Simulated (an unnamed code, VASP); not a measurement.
**One calculation of SiO2, two programs**

```
CELL_PARAMETERS angstrom
5.07972 0.00000 0.00000
-2.53986 4.39916 0.00000
0.00000 0.00000 5.55901
ATOMIC_POSITIONS crystal
Si 0.50891 0.00000 0.00000
Si 0.49109 0.49109 0.33333
Si 0.00000 0.50891 0.66667
O 0.41546 0.18866 0.18226
O 0.18866 0.41546 0.48441
O 0.81134 0.22681 0.84892
O 0.58454 0.77319 0.15108
O 0.77319 0.58454 0.51559
O 0.22681 0.81134 0.81774
```

Change from the starting cell: mode 1 (-64.3 1/cm) frozen in, largest displacement -0.130 Å.

Alike in both runs: task single point; functional PBEsol; k mesh 6 × 6 × 4; occupations gaussian, width 0.05 eV; no spin polarisation.

```csv
,VASP,unnamed code
version,VASP 6.6.1,unnamed code
potentials or method,"VASP PAW PBE potentials, release 64 (Si, O), cutoff 600 eV","scalar-relativistic, plane waves, PAW"
valence electrons in the cell,48,48
```

VASP gave:

| Property | Result |
| --- | --- |
| gap on the k mesh at the Fermi level (eV) | 5.53 |
| least direct gap on the mesh (eV) | 5.77 |
| pressure (GPa) | -1.0 |
| rms of the force components (eV/Å) | 0.023 |

Problem. What did the unnamed code give for the same quantities?

Solution. gap on the k mesh at the Fermi level (eV): 5.53; least direct gap on the mesh (eV): 5.76; pressure (GPa): -1.3; rms of the force components (eV/Å): 0.023.

VASP's potentials were made for PBE, not for PBEsol. Atom by atom the forces differ by 0.003 eV/Å (rms over components). The functional is the same, so the differences come from potentials, cutoffs and numerics.

Time and hardware:

- unnamed code: 5.2 s of wall time on 2 threads of an Arm Neoverse V1, started by `dft run input.yaml --threads 2 --pin off --max-ram 5120MiB --backend cpu --events-out ev --progress --plain --runs-dir out`.

Each time is that of a single run on a host shared with other jobs, which can slow it. A run may also have computed things that aren't shown. The unnamed code was a development build. These times show the scale of the cost.
